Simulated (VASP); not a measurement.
Input of a VASP 6.6.1 run:

Contents of INCAR:

```
SYSTEM = HfSi
  PREC = Accurate
  ENCUT = 520
  EDIFF = 1E-6
  ISMEAR = -1
  SIGMA = 0.1
  LREAL = .FALSE.
  LASPH = .TRUE.
  NELM = 80
  ALGO = Normal
  ISIF = 2
  LWAVE = .FALSE.
  LCHARG = .FALSE.
  GGA = PE
  NBANDS = 14
```

KPOINTS

```
Automatic mesh
0
G
  13 13 13
  0 0 0
```

File POSCAR:

```
HfSi
1.0
    0.0000000000      2.6066115932      2.6066115932
    2.6066115932      0.0000000000      2.6066115932
    2.6066115932      2.6066115932      0.0000000000
Hf Si
1 1
Direct
    0.0000000000      0.0000000000      0.0000000000
    0.5000000000      0.5000000000      0.5000000000
```

Potentials or basis: VASP PAW PBE potentials, release 64 (Hf_pv, Si).

Run with:

```bash
$ cat potpaw_PBE.64/Hf_pv/POTCAR potpaw_PBE.64/Si/POTCAR > POTCAR
$ mpirun -np 1 vasp_std > vasp.out
```

(1) Estimate the pressure.

(2) Estimate the band gap on the k mesh.

Answers

(1) 11.2 GPa.

(2) zero (bands 7 and 8 overlap by 0.49 eV).

Caveat: the cell stands under pressure; spin-orbit coupling is left out, which moves the levels of the heavy elements.

Time and hardware: the PBE single point behind this (2 atoms in its input) took 38 s of wall time on one MPI rank of Intel Xeon 8259CL. The host was shared, so the time is rough.
